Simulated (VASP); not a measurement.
A run of VASP 6.6.1 is set up as follows.

Contents of INCAR:

```
SYSTEM = Ni
ALGO = Normal
EDIFF = 1E-6
ENCUT = 520
ISIF = 2
ISMEAR = -1
LASPH = .TRUE.
LCHARG = .FALSE.
LREAL = .FALSE.
LWAVE = .FALSE.
NBANDS = 28
NELM = 60
PREC = Accurate
SIGMA = 0.1
```

Contents of KPOINTS:

```
k-points
0
G
  20 20 6
  0 0 0
```

The input POSCAR:

```
Ni
1.0
    2.4177457299      0.0000000000      0.0000000000
   -1.2088728649      2.0938292220      0.0000000000
    0.0000000000      0.0000000000      7.9214682383
Ni
4
Direct
    0.0000000000      1.0000000000      0.0000000000
    1.0000000000      1.0000000000      0.5000000000
    0.3333333333      0.6666666667      0.2500000000
    0.6666666667      0.3333333333      0.7500000000
```

Potentials or basis: VASP PAW LDA potentials, release 64 (Ni).

The run is started by

```bash
$ cat potpaw_LDA.64/Ni/POTCAR > POTCAR
$ mpirun -np 1 vasp_std > vasp.out
```

(1) Predict the band gap on the k mesh.

(2) Estimate the pressure.

Results:

(1) zero (bands 20 and 21 overlap by 0.64 eV).

(2) -0.1 GPa.

Caveat: the run has no spin polarisation.

Time and hardware: the LDA single point behind this (4 atoms in its input) needed 2.4 min of wall time on one MPI rank of Intel Xeon Platinum 8259CL (Skylake/Cascade Lake). The host was shared with other jobs, which can slow a run.
